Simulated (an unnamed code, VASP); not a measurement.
HfGa2Te3: VASP beside the unnamed code

```
CELL_PARAMETERS angstrom
-2.91570 2.91570 6.19213
2.91570 -2.91570 6.19213
2.91570 2.91570 -6.19213
ATOMIC_POSITIONS crystal
Hf 0.50000 0.50000 0.00000
Ga 0.75000 0.25000 0.50000
Ga 0.25000 0.75000 0.50000
Te 0.50000 0.00000 0.50000
Te 0.00000 0.50000 0.50000
Te 0.00000 0.00000 0.00000
```

Alike in both runs: functional PBE; k mesh 4 × 4 × 4; occupations gaussian, width 0.1 eV; no spin polarisation.

The unnamed code relaxed the structure, and its values are those at the end. VASP's run is a single point on that final structure, the one shown.

|  | VASP | unnamed code |
| --- | --- | --- |
| version | VASP 6.6.1 | unnamed code |
| potentials or method | VASP PAW PBE potentials, release 64 (Hf_pv, Ga_d, Te) | scalar-relativistic, plane waves, PAW |
| plane-wave cutoff (eV) | 520 | 420 |
| valence electrons in the cell | 54 | 100 |

```csv
,VASP,unnamed code,unnamed code less VASP
gap on the k mesh at the Fermi level (eV),none,none,-
pressure (GPa),0.2,0.3,+0.06
```

A gap of «none» marks a metal or a gap that the smearing closes. VASP's potentials hold 54 valence electrons a cell and the unnamed code's 100, so a difference there can come from the potentials and not from the codes.

The k mesh is coarse, so the values compare programs but aren't converged. Spin-orbit coupling is off throughout.

Cost of the runs:

|  | VASP | unnamed code |
| --- | --- | --- |
| wall time | not given | 104 s |
| run on | 1 core | 1 thread |
| processor | Intel Xeon 6975P-C (Granite Rapids) | Intel Xeon at 2.5 GHz (Skylake/Cascade Lake) |
| launch command | `mpirun -np 1 vasp_std > vasp.out` | `dft run input.yaml --threads 1 --pin off --max-ram 2560MiB --backend cpu --events-out ev --progress --plain --runs-dir out` |

Each time is that of a single run on a host shared with other jobs, which can slow it. The unnamed code's time covers its whole relaxation, of 5 steps. The unnamed code was a development build.
